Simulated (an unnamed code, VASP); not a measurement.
**CdCl3: VASP beside the unnamed code**

```
CELL_PARAMETERS angstrom
2.54296 1.46818 5.59698
-2.54296 1.46818 5.59698
0.00000 -2.93636 5.59698
ATOMIC_POSITIONS crystal
Cd 0.00000 0.00000 0.00000
Cl 0.21883 0.21883 0.21883
Cl 0.78117 0.78117 0.78117
Cl 0.50000 0.50000 0.50000
```

Alike in both runs: task relaxation of cell and atoms; functional PBE; k mesh 6 × 6 × 6; occupations gaussian, width 0.1 eV; no spin polarisation.

|  | VASP | unnamed code |
| --- | --- | --- |
| version | VASP 6.6.1 | unnamed code |
| potentials or method | VASP PAW PBE potentials, release 64 (Cd, Cl) | scalar-relativistic, plane waves, PAW |
| plane-wave cutoff (eV) | 600 | 420 |
| valence electrons in the cell | 33 | 41 |

VASP gave:

```
gap on the k mesh at the Fermi level, each at its own relaxed structure (eV)  : none
relaxed volume (Å³/atom)                                                      : 27.57
relaxed length of the cell vector where the two differ most in proportion (Å) : 8.792
```

Question: Which values does the unnamed code return?

Answer: gap on the k mesh at the Fermi level, each at its own relaxed structure (eV): none; relaxed volume (Å³/atom): 29.96; relaxed length of the cell vector where the two differ most in proportion (Å): 9.817.

A gap of «none» marks a metal or a gap that the smearing closes. One of these differences is far larger than is usual between the two programs; its cause wasn't traced. VASP's potentials hold 33 valence electrons a cell and the unnamed code's 41, so a difference there can come from the potentials and not from the codes.

How long it took:

- unnamed code: 108 s of wall time on 1 thread of an Intel Xeon Platinum 8488C (Sapphire Rapids), started by `dft run input.yaml --threads 1 --pin off --max-ram 2560MiB --backend cpu --events-out ev --progress --plain --runs-dir out`.

Each run was timed once on a shared host, so it is rough. The unnamed code's time covers its whole relaxation, of 28 steps. The unnamed code was a development build.
